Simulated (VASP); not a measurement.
# NaWO3 (Pm-3m) in VASP: further runs

The runs below take NaWO3 through single point, with LDA+U.

All numbers are computed with VASP 6.6.1; they aren't measurements. Logs are shortened: lines on timing, memory, paths and dates and some standing lists are left out, and cuts for length are marked.

## (1) The cell of the first run

The structure is cubic, space group Pm-3m (No. 221). The conventional cell has a = 3.850 Å, b = 3.850 Å, c = 3.850 Å, α = 90.00°, β = 90.00°, γ = 90.00°. Na (site symmetry m-3m) has 12 O at 2.72 Å and 8 W at 3.33 Å within 3.6 Å. Within 2.6 Å of W (site symmetry m-3m) lie 6 O at 1.92 Å. Within 2.6 Å of O (site symmetry 4/mmm) lie 2 W at 1.92 Å.

## (2) Single point, LDA+U, collinear spin

Contents of INCAR:

```
SYSTEM = NaWO3
PREC = Accurate ; ENCUT = 600
EDIFF = 1E-6 ; ISMEAR = 0
SIGMA = 0.05 ; LREAL = .FALSE.
LASPH = .TRUE. ; NELM = 200
ALGO = Normal ; ISIF = 2
LWAVE = .FALSE. ; LCHARG = .TRUE.
ISPIN = 2 ; MAGMOM = 0 0.09 0.01 0.01 0.01
LORBIT = 11 ; LMAXMIX = 4
LDAU = .TRUE. ; LDAUTYPE = 2
LDAUL = -1 2 -1 ; LDAUU = 0 1 0
LDAUJ = 0 0 0 ; LDAUPRINT = 1
GGA = CA ; LELF = .TRUE.
LVHAR = .TRUE. ; NBANDS = 32
GGA_COMPAT = .FALSE.
```

Contents of KPOINTS:

```
regular mesh
0
G
  5 5 5
  0 0 0
```

Contents of POSCAR:

```
NaWO3
1.0
    3.8499971900      0.0000000000      0.0000000000
    0.0000000000      3.8499971900      0.0000000000
    0.0000000000      0.0000000000      3.8499971900
Na W O
1 1 3
Direct
    0.0000000000      0.0000000000      0.0000000000
    0.5000000000      0.5000000000      0.5000000000
    0.0000000000      0.5000000000      0.5000000000
    0.5000000000      0.5000000000      0.0000000000
    0.5000000000      0.0000000000      0.5000000000
```

Potentials or basis: VASP PAW LDA potentials, release 64 (Na_pv, W_sv, O).

Command:

```
cat potpaw_LDA.64/Na_pv/POTCAR potpaw_LDA.64/W_sv/POTCAR potpaw_LDA.64/O/POTCAR > POTCAR
mpirun -np 1 vasp_std > vasp.out
```

OUTCAR:

```text
SYSTEM = NaWO3
   PREC = Accurate
   ENCUT = 600
   EDIFF = 1E-6
   ISMEAR = 0
   LREAL = .FALSE.
   LASPH = .TRUE.
   NELM = 200
   ISIF = 2
   ISPIN = 2
   LORBIT = 11
   GGA = CA

 ion  position               nearest neighbor table
   1  0.000  0.000  0.000-
   2  0.500  0.500  0.500-   3 1.92   4 1.92   5 1.92   4 1.92   5 1.92   3 1.92
   3  0.000  0.500  0.500-   2 1.92   2 1.92
   4  0.500  0.500  0.000-   2 1.92   2 1.92
   5  0.500  0.000  0.500-   2 1.92   2 1.92

  LATTYP: Found a simple cubic cell.
 ALAT       =     3.8499971900

  Lattice vectors:

 A1 = (   3.8499971900,   0.0000000000,   0.0000000000)
 A2 = (   0.0000000000,   3.8499971900,   0.0000000000)
 A3 = (   0.0000000000,   0.0000000000,   3.8499971900)

Analysis of symmetry for initial positions (statically):
=====================================================================
 Subroutine PRICEL returns:
 Original cell was already a primitive cell.

 Routine SETGRP: Setting up the symmetry group for a
 simple cubic supercell.

 Subroutine GETGRP returns: Found 48 space group operations
 (whereof 48 operations were pure point group operations)
 out of a pool of 48 trial point group operations.

The static configuration has the point symmetry O_h .

Analysis of symmetry for dynamics (positions and initial velocities):
=====================================================================
 Subroutine PRICEL returns:
 Original cell was already a primitive cell.

 Routine SETGRP: Setting up the symmetry group for a
 simple cubic supercell.

 Subroutine GETGRP returns: Found 48 space group operations
 (whereof 48 operations were pure point group operations)
 out of a pool of 48 trial point group operations.

The dynamic configuration has the point symmetry O_h .

Analysis of structural, dynamic, and magnetic symmetry:
=====================================================================
 Subroutine PRICEL returns:
 Original cell was already a primitive cell.

 Routine SETGRP: Setting up the symmetry group for a
[... 168 lines left out ...]
  o =  0.3422  v =  0.0000  0.0000  0.0000  0.0000  0.0000  0.0000 -0.0000  0.0325 -0.0000 -0.9995      0.0000  0.0000  0.0000  0.0000  0.0000  0.0000  0.0000  0.0000  0.0000  0.0000
  o =  0.3422  v =  0.0000  0.0000  0.0000  0.0000  0.0000  0.0000 -0.0000  0.9995  0.0000  0.0325      0.0000  0.0000  0.0000  0.0000  0.0000  0.0000  0.0000  0.0000  0.0000  0.0000
  o =  0.3434  v =  0.0000 -0.0000  0.0199 -0.0000 -0.9998  0.0000  0.0000  0.0000  0.0000  0.0000      0.0000  0.0000  0.0000  0.0000  0.0000  0.0000  0.0000  0.0000  0.0000  0.0000
  o =  0.3434  v =  0.0000  0.0000  0.9998  0.0000  0.0199  0.0000  0.0000  0.0000  0.0000  0.0000      0.0000  0.0000  0.0000  0.0000  0.0000  0.0000  0.0000  0.0000  0.0000  0.0000

 number of electron      39.0000000 magnetization       0.1913367

 Free energy of the ion-electron system (eV)
  ---------------------------------------------------
  ext. energy  EPLUGINS =         0.00000000
  ---------------------------------------------------
  free energy    TOTEN  =       -42.48156477 eV

  energy without entropy =      -42.47758748  energy(sigma->0) =      -42.47957612

 E-fermi :   5.9517     XC(G=0): -11.4719

 val. band max:        5.9024026418   @ k =   0.2000   0.0000   0.0000
 cond. band min:       5.9525805029   @ k =   0.4000   0.2000   0.0000
 fundamental gap:      0.0501778611
 Fermi energy:         5.9517131694

 spin component 1

 k-point     1 :       0.0000    0.0000    0.0000
  band No.  band energies     occupation
      1     -69.8007      1.00000
      2     -34.3675      1.00000
      3     -34.3675      1.00000
      4     -34.3675      1.00000
      5     -18.4576      1.00000
      6     -18.4576      1.00000
[... 329 lines left out ...]
     30      16.5925      0.00000
     31      17.3457      0.00000
 Fermi energy:         5.9517131694

 spin component 2

 k-point     1 :       0.0000    0.0000    0.0000
  band No.  band energies     occupation
      1     -69.7366      1.00000
      2     -34.2878      1.00000
      3     -34.2878      1.00000
      4     -34.2878      1.00000
      5     -18.4577      1.00000
      6     -18.4577      1.00000
[... 329 lines left out ...]
     30      16.6167      0.00000
     31      17.3729      0.00000
 [bands above 31 left out]

------------------------ aborting loop because EDIFF is reached ----------------------------------------

  FORCE on cell =-STRESS in cart. coord.  units (eV):
  Direction    XX          YY          ZZ          XY          YZ          ZX
  --------------------------------------------------------------------------------------
  -------------------------------------------------------------------------------------
  Total        0.8991005      0.8991005      0.8991005      0.0000000      0.0000000     -0.0000000
  in kB       25.2428041     25.2428041     25.2428041      0.0000000      0.0000000     -0.0000000
  external PRESSURE =      25.2428041 kB  Pullay stress =       0.0000000 kB

 VOLUME and BASIS-vectors are now :
 -----------------------------------------------------------------------------
  energy-cutoff  :      600.00
  volume of cell :       57.07
      direct lattice vectors                 reciprocal lattice vectors
     3.849997190  0.000000000  0.000000000     0.259740449  0.000000000  0.000000000
     0.000000000  3.849997190  0.000000000     0.000000000  0.259740449  0.000000000
     0.000000000  0.000000000  3.849997190     0.000000000  0.000000000  0.259740449

 POSITION                                       TOTAL-FORCE (eV/Angst)
 -----------------------------------------------------------------------------------
      0.00000      0.00000      0.00000         0.000000      0.000000      0.000000
      1.92500      1.92500      1.92500         0.000000      0.000000      0.000000
      0.00000      1.92500      1.92500         0.000000      0.000000      0.000000
      1.92500      1.92500      0.00000         0.000000      0.000000      0.000000
      1.92500      0.00000      1.92500         0.000000      0.000000      0.000000
 -----------------------------------------------------------------------------------
    total drift:                                0.000000     -0.000000     -0.000000

  FREE ENERGIE OF THE ION-ELECTRON SYSTEM (eV)
  ---------------------------------------------------
  free  energy   TOTEN  =       -42.4815647663 eV

  energy  without entropy=      -42.4775874752  energy(sigma->0) =      -42.47957612

 total charge

# of ion       s       p       d       tot
------------------------------------------
    1        0.034   5.973   0.000   6.007
    2        2.371   6.527   3.193  12.091
    3        1.549   3.521   0.000   5.069
    4        1.549   3.521   0.000   5.069
    5        1.549   3.521   0.000   5.069
--------------------------------------------------
tot          7.050  23.062   3.193  33.306

 magnetization (x)

# of ion       s       p       d       tot
------------------------------------------
    1       -0.000  -0.000   0.000  -0.000
    2        0.001   0.001   0.139   0.141
    3       -0.000   0.007   0.000   0.007
    4       -0.000   0.007   0.000   0.007
    5       -0.000   0.007   0.000   0.007
--------------------------------------------------
tot          0.000   0.022   0.139   0.162
```

OSZICAR:

```text
N       E                     dE             d eps       ncg     rms          rms(c)
DAV:   1     0.444695875945E+03    0.44470E+03   -0.22654E+04  1344   0.152E+03
DAV:   2    -0.124335429281E+02   -0.45713E+03   -0.43260E+03  1336   0.464E+02
DAV:   3    -0.491542066532E+02   -0.36721E+02   -0.36138E+02  1528   0.127E+02
DAV:   4    -0.498158286736E+02   -0.66162E+00   -0.66006E+00  1384   0.181E+01
DAV:   5    -0.498228948116E+02   -0.70661E-02   -0.70660E-02  1488   0.201E+00    0.475E+01
DAV:   6    -0.428191538464E+02    0.70037E+01   -0.17678E+01  1440   0.366E+01    0.134E+01
DAV:   7    -0.425827150023E+02    0.23644E+00   -0.12735E+00  1288   0.784E+00    0.120E+01
DAV:   8    -0.425111297662E+02    0.71585E-01   -0.31233E-01  1440   0.472E+00    0.557E+00
DAV:   9    -0.424867775835E+02    0.24352E-01   -0.22170E-02  1432   0.127E+00    0.193E+00
DAV:  10    -0.424828920058E+02    0.38856E-02   -0.40915E-03  1456   0.462E-01    0.933E-01
DAV:  11    -0.424815768284E+02    0.13152E-02   -0.35882E-03  1440   0.468E-01    0.672E-02
DAV:  12    -0.424815961438E+02   -0.19315E-04   -0.16289E-04  1512   0.874E-02    0.143E-01
DAV:  13    -0.424815663039E+02    0.29840E-04   -0.55751E-05  1376   0.622E-02    0.450E-02
DAV:  14    -0.424815647436E+02    0.15603E-05   -0.61010E-06  1496   0.188E-02    0.313E-03
DAV:  15    -0.424815647663E+02   -0.22658E-07   -0.26090E-07   720   0.370E-03
   1 F= -.42481565E+02 E0= -.42479576E+02  d E =-.397729E-02  mag=     0.1914
```

Wall time 28 s (1 thread of Intel Xeon (Emerald Rapids), shared host); peak memory 0.18 GiB.

What came out:

* Free energy: -42.4816 eV
* Pressure: 2.5 GPa
* Net moment: 0.19 μB per cell
* Site moments: Na -0.00; W +0.14; O +0.01 μB
* Valence electrons inside the program's atomic spheres: Na 6.01; W 12.09; O 5.07

Eigenvalues of the final occupation matrices:
```
    site  spin  trace               eigenvalues
site 2 d     1   1.70  0.34 0.34 0.34 0.34 0.34
site 2 d     2   1.56  0.29 0.29 0.29 0.34 0.34
```

Caveat: spin-orbit coupling is left out, which moves the levels of the heavy elements.

(Part 1 of 2 ends here.)
